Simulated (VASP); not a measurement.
# CuO (P4/mmm) in VASP: further runs

CuO is run at these levels: PBEsol, LDA; tasks: relaxation of cell and atoms.

All numbers are computed with VASP 6.6.1; they aren't measurements. Logs are shortened: lines on timing, memory, paths and dates and some standing lists are left out, and cuts for length are marked.

## 1. The cell of the first run

Symmetry: P4/mmm, No. 123, tetragonal system. The conventional cell has a = 4.161 Å, b = 4.161 Å, c = 3.888 Å, α = 90.00°, β = 90.00°, γ = 90.00°. Within 2.6 Å of Cu (site symmetry mmm) lie 4 O at 1.94 to 2.08 Å. Cu (site symmetry 4/mmm) has 6 O at 1.94 to 2.08 Å within 2.6 Å. O (site symmetry 4/mmm) has 6 Cu at 1.94 to 2.08 Å within 2.6 Å. O (site symmetry mmm) has 4 Cu at 1.94 to 2.08 Å within 2.6 Å.

## 2. Relaxation of cell and atoms, PBEsol, target pressure 20 GPa, at which the enthalpy is minimised

Contents of INCAR:

```
SYSTEM = CuO
PREC = Accurate ; ENCUT = 600
EDIFF = 1E-7 ; ISMEAR = -1
SIGMA = 0.05 ; LREAL = .FALSE.
LASPH = .TRUE. ; NELM = 100
ALGO = Normal ; ISIF = 3
LWAVE = .FALSE. ; LCHARG = .FALSE.
GGA = PS ; IBRION = 2
NSW = 60 ; EDIFFG = -0.01
PSTRESS = 200.0
```

Contents of KPOINTS:

```
Automatic mesh
0
G
  7 7 7
  0 0 0
```

Contents of POSCAR:

```
CuO
1.0
    4.1609370000      0.0000000000      0.0000000000
    0.0000000000      4.1609370000      0.0000000000
    0.0000000000      0.0000000000      3.8876430000
Cu O
3 3
Direct
    0.5000000000      0.0000000000      0.5000000000
    0.0000000000      0.5000000000      0.5000000000
    0.0000000000      0.0000000000      0.0000000000
    0.0000000000      0.0000000000      0.5000000000
    0.5000000000      0.0000000000      0.0000000000
    0.0000000000      0.5000000000      0.0000000000
```

Potentials or basis: VASP PAW PBE potentials, release 64 (Cu, O).

Command:

```
cat potpaw_PBE.64/Cu/POTCAR potpaw_PBE.64/O/POTCAR > POTCAR
mpirun -np 1 vasp_std > vasp.out
```

OUTCAR:

```text
SYSTEM = CuO
   PREC = Accurate
   ENCUT = 600
   EDIFF = 1E-7
   ISMEAR = -1
   LREAL = .FALSE.
   LASPH = .TRUE.
   NELM = 100
   ISIF = 3
   GGA = PS
   IBRION = 2
   NSW = 60
   EDIFFG = -0.01
   PSTRESS = 200.0

 ion  position               nearest neighbor table
   1  0.500  0.000  0.500-   5 1.94   5 1.94   4 2.08   4 2.08
   2  0.000  0.500  0.500-   6 1.94   6 1.94   4 2.08   4 2.08
   3  0.000  0.000  0.000-   4 1.94   4 1.94   6 2.08   5 2.08   6 2.08   5 2.08
   4  0.000  0.000  0.500-   3 1.94   3 1.94   1 2.08   2 2.08   2 2.08   1 2.08
   5  0.500  0.000  0.000-   1 1.94   1 1.94   3 2.08   3 2.08
   6  0.000  0.500  0.000-   2 1.94   2 1.94   3 2.08   3 2.08

  LATTYP: Found a simple tetragonal cell.
 ALAT       =     4.1609370000
 C/A-ratio  =     0.9343191209

  Lattice vectors:

 A1 = (   4.1609370000,   0.0000000000,   0.0000000000)
 A2 = (   0.0000000000,   4.1609370000,   0.0000000000)
 A3 = (   0.0000000000,   0.0000000000,   3.8876430000)

Analysis of symmetry for initial positions (statically):
=====================================================================
 Subroutine PRICEL returns:
 Original cell was already a primitive cell.

 Routine SETGRP: Setting up the symmetry group for a
 simple tetragonal supercell.

 Subroutine GETGRP returns: Found 16 space group operations
 (whereof 16 operations were pure point group operations)
 out of a pool of 16 trial point group operations.

The static configuration has the point symmetry D_4h.

Analysis of symmetry for dynamics (positions and initial velocities):
=====================================================================
 Subroutine PRICEL returns:
 Original cell was already a primitive cell.

 Routine SETGRP: Setting up the symmetry group for a
 simple tetragonal supercell.

 Subroutine GETGRP returns: Found 16 space group operations
 (whereof 16 operations were pure point group operations)
 out of a pool of 16 trial point group operations.

The dynamic configuration has the point symmetry D_4h.

 Subroutine INISYM returns: Found 16 space group operations
 (whereof 16 operations are pure point group operations),
 and found     1 'primitive' translations

----------------------------------------------------------------------------------------

                                     Primitive cell

  volume of cell :      67.3083

  direct lattice vectors                    reciprocal lattice vectors
     4.160937000  0.000000000  0.000000000     0.240330483  0.000000000  0.000000000
     0.000000000  4.160937000  0.000000000     0.000000000  0.240330483  0.000000000
     0.000000000  0.000000000  3.887643000     0.000000000  0.000000000  0.257225265

  length of vectors
     4.160937000  4.160937000  3.887643000     0.240330483  0.240330483  0.257225265

  position of ions in fractional coordinates (direct lattice)
     0.500000000  0.000000000  0.500000000
     0.000000000  0.500000000  0.500000000
     0.000000000  0.000000000  0.000000000
     0.000000000  0.000000000  0.500000000
     0.500000000  0.000000000  0.000000000
     0.000000000  0.500000000  0.000000000

  ion indices of the primitive-cell ions
   primitive index   ion index
                 1           1
                 2           2
                 3           3
                 4           4
                 5           5
                 6           6

----------------------------------------------------------------------------------------

 KPOINTS: Automatic mesh

Automatic generation of k-mesh.
 Grid dimensions read from file:
 generate k-points for:    7    7    7

 Generating k-lattice:

  Cartesian coordinates                     Fractional coordinates (reciprocal lattice)
     0.034332926  0.000000000  0.000000000     0.142857143  0.000000000  0.000000000
     0.000000000  0.034332926  0.000000000     0.000000000  0.142857143  0.000000000
     0.000000000  0.000000000  0.036746466     0.000000000  0.000000000  0.142857143

  Length of vectors
     0.034332926  0.034332926  0.036746466

  Shift w.r.t. Gamma in fractional coordinates (k-lattice)
     0.000000000  0.000000000  0.000000000

 Subroutine IBZKPT returns following result:
 ===========================================

 Found     40 irreducible k-points:

 Following reciprocal coordinates:
            Coordinates               Weight
  0.000000  0.000000  0.000000      1.000000
  0.142857  0.000000  0.000000      4.000000
  0.285714  0.000000  0.000000      4.000000
  0.428571  0.000000  0.000000      4.000000
  0.142857  0.142857  0.000000      4.000000
  0.285714  0.142857  0.000000      8.000000
[... 16 lines left out ...]
  0.285714  0.000000  0.285714      8.000000
  0.428571  0.000000  0.285714      8.000000
 [... further k-points ...]
   k-points           NKPTS =     40   k-points in BZ     NKDIM =     40   number of bands    NBANDS=     30
   number of dos      NEDOS =    301   number of ions     NIONS =      6
   total plane-waves  NPLWV =  41472
   dimension x,y,z NGX =    36 NGY =   36 NGZ =   32
   dimension x,y,z NGXF=    72 NGYF=   72 NGZF=   64
   ions per type =               3   3
   NGX,Y,Z   is equivalent  to a cutoff of  14.38, 14.38, 13.68 a.u.
   NGXF,Y,Z  is equivalent  to a cutoff of  28.77, 28.77, 27.37 a.u.
 SYSTEM =  CuO
   PREC   = accura    normal or accurate (medium, high low for compatibility)
   ISTART =      0    job   : 0-new  1-cont  2-samecut
   ICHARG =      2    charge: 1-file 2-atom 10-const
   ISPIN  =      1    spin polarized calculation?
   LNONCOLLINEAR =      F non collinear calculations
   LSORBIT =      F    spin-orbit coupling
   LASPH  =      T    aspherical Exc in radial PAW
   ENCUT  =  600.0 eV  44.10 Ry    6.64 a.u.   8.31  8.31  7.76*2*pi/ulx,y,z
   NELM   =    100;   NELMIN=  2; NELMDL= -5     # of ELM steps
   EDIFF  = 0.1E-06   stopping-criterion for ELM
   LREAL  =      F    real-space projection
   EDIFFG = -.1E-01   stopping-criterion for IOM
   NSW    =     60    number of steps for IOM
   IBRION =      2    ionic relax: 0-MD 1-quasi-New 2-CG
   NFREE  =      1    steps in history (QN), initial steepest desc. (CG)
   ISIF   =      3    stress and relaxation
   ISYM   =      2    0-nonsym 1-usesym 2-fastsym
   POTIM  = 0.5000    time-step for ionic-motion
   TEBEG  =    0.0;   TEEND  =   0.0 temperature during run
   PSTRESS=  200.0 pullay stress
   NELECT =      51.0000    total number of electrons
   NUPDOWN=      -1.0000    fix difference up-down
   EMIN   =  10.00;   EMAX   =-10.00  energy-range for DOS
   EFERMI =   0.00;   METHOD = LEGACY
   ISMEAR =    -1;   SIGMA  =   0.05  broadening in eV -4-tet -1-fermi 0-gaus
   EFERMI_NEDOS =   21; number of points for ismear=-14 and -15
   IALGO  =     38    algorithm
   IMIX   =      4    mixing-type and parameters
     AMIX     =   0.40;   BMIX     =  1.00
     AMIX_MAG =   1.60;   BMIX_MAG =  1.00
  volume/ion in A,a.u.               =      11.22        75.70
  Fermi-wavevector in a.u.,A,eV,Ry     =   1.492481  2.820379 30.306951  2.227498
  Thomas-Fermi vector in A             =   2.605003
   LORBIT       =      0    0 simple, 1 ext, 2 COOP (PROOUT), +10 PAW based schemes
   GGA     = PS    functional components
   LHFCALC =     F    Hartree Fock is set to
   AEXX    =    0.0000 exact exchange contribution
   IVDW    =     0    specifies the selected vdW correction
   LEPSILON=     F    determine dielectric tensor
   LRPA    =     F    only Hartree local field effects (RPA)
 conjugate gradient relaxation of ions
 non-spin polarized calculation
  energy-cutoff  :      600.00
  volume of cell :       67.31
 maximum number of plane-waves:      2268
 NGX is ok and might be reduce to    36

--------------------------------------- Ionic step        1  -------------------------------------------

 number of electron      51.0000019 magnetization

 Free energy of the ion-electron system (eV)
  ---------------------------------------------------
  ext. energy  EPLUGINS =         0.00000000
  ---------------------------------------------------
  free energy    TOTEN  =       -30.56511182 eV

  energy without entropy =      -30.53358443  energy(sigma->0) =      -30.54934813

------------------------ aborting loop because EDIFF is reached ----------------------------------------

  FORCE on cell =-STRESS in cart. coord.  units (eV):
  Direction    XX          YY          ZZ          XY          YZ          ZX
  --------------------------------------------------------------------------------------
  -------------------------------------------------------------------------------------
  Total       -1.6573856     -1.6573856     -3.0178095      0.0000000      0.0000000      0.0000000
  in kB      -39.4516790    -39.4516790    -71.8346115      0.0000000      0.0000000      0.0000000
  external PRESSURE =    -250.2459899 kB  Pullay stress =     200.0000000 kB
[... 321 lines left out ...]
  enthalpy is  TOTEN    =       -22.9858714885 eV   P V=        7.2787156167

--------------------------------------- Ionic step        9  -------------------------------------------

 number of electron      50.9999996 magnetization

 Free energy of the ion-electron system (eV)
  ---------------------------------------------------
  ext. energy  EPLUGINS =         0.00000000
  ---------------------------------------------------
  free energy    TOTEN  =       -30.21649673 eV

  energy without entropy =      -30.19531680  energy(sigma->0) =      -30.20590676

 E-fermi :   5.8226     XC(G=0): -12.3208

 val. band max:        5.7877317799   @ k =   0.4286   0.2857   0.2857
 cond. band min:       5.8533690614   @ k =   0.4286   0.4286   0.4286
 fundamental gap:      0.0656372815
 Fermi energy:         5.8226066564

 k-point     1 :       0.0000    0.0000    0.0000
  band No.  band energies     occupation
      1     -15.2419      2.00000
      2     -12.7248      2.00000
      3     -11.9861      2.00000
      4      -1.3073      2.00000
      5      -1.0586      2.00000
      6      -1.0586      2.00000
[... 781 lines left out ...]
     29      11.8043      0.00000
     30      14.1541      0.00000

 [... further k-points ...]

------------------------ aborting loop because EDIFF is reached ----------------------------------------

  FORCE on cell =-STRESS in cart. coord.  units (eV):
  Direction    XX          YY          ZZ          XY          YZ          ZX
  --------------------------------------------------------------------------------------
  -------------------------------------------------------------------------------------
  Total        7.2179057      7.2179057      7.2288599      0.0000000      0.0000000      0.0000000
  in kB      199.7183127    199.7183127    200.0214154      0.0000000      0.0000000      0.0000000
  external PRESSURE =      -0.1806530 kB  Pullay stress =     200.0000000 kB
[... 21 lines left out ...]
  FREE ENERGIE OF THE ION-ELECTRON SYSTEM (eV)
  ---------------------------------------------------
  free  energy   TOTEN  =       -30.2164967318 eV

  energy  without entropy=      -30.1953167978  energy(sigma->0) =      -30.20590676

  enthalpy is  TOTEN    =       -22.9884107569 eV   P V=        7.2280859749

 reached required accuracy - stopping structural energy minimisation
```

Wall time 13 min (1 thread of Intel Xeon Platinum 8488C (Sapphire Rapids), shared host); peak memory 0.24 GiB.

Results:

```yaml
Free_energy: -30.2165 eV
Relaxed_volume: 9.65 Å³/atom
Relaxed_cell: a = 3.884 Å, b = 3.884 Å, c = 3.839 Å, α = 90.00°, β = 90.00°, γ = 90.00°
Space_group_after_relaxing_to_0.1_Å: P4/mmm (No. 123)
Energy_change_on_relaxing_the_run_minimises_the_enthalpy: +58.1 meV/atom
Ionic_steps: 9
Pressure_after_relaxing: 20.0 GPa
Band_gap_on_the_k_mesh: zero (an odd number of electrons rules out a gap without spin polarisation)
```

Step by step:
| step | energy change (eV) | largest force (eV/Å) | pressure (GPa) | volume (Å³) |
| --- | --- | --- | --- | --- |
| 1 | 0.0000 | 0.0000 | -5.02 | 67.31 |
| 2 | 2.2833 | 0.0000 | 67.30 | 51.64 |
| 3 | 0.2701 | 0.0000 | 18.55 | 59.51 |
| 4 | 0.2934 | 0.0000 | 19.38 | 59.32 |
| 5 | 0.3303 | 0.0000 | 20.40 | 58.15 |
| 6 | 0.3845 | 0.0000 | 21.34 | 57.63 |
| 7 | 0.3889 | 0.0000 | 21.46 | 57.59 |
| 8 | 0.3005 | 0.0000 | 18.17 | 58.31 |
| 9 | 0.3486 | 0.0000 | 19.98 | 57.90 |

Final structure:
```
CELL_PARAMETERS angstrom
3.88385 0.00000 0.00000
0.00000 3.88385 0.00000
0.00000 0.00000 3.83866
ATOMIC_POSITIONS crystal
Cu 0.50000 0.00000 0.50000
Cu 0.00000 0.50000 0.50000
Cu 0.00000 0.00000 0.00000
O 0.00000 0.00000 0.50000
O 0.50000 0.00000 0.00000
O 0.00000 0.50000 0.00000
```

Caveat: the cell is relaxed towards a set pressure, so the run minimises the enthalpy, not the energy; the PAW data sets were made with another functional, which shifts forces and pressure a little; an odd number of electrons without spin polarisation forces a metal; a magnetic or distorted state may lie lower; semilocal functionals often make such compounds metallic where correlation or magnetic order opens a gap, which also shifts bond lengths.

[end of part 1 of 2]

The gap in the log of VASP goes by the Fermi energy; the results here count the filled bands.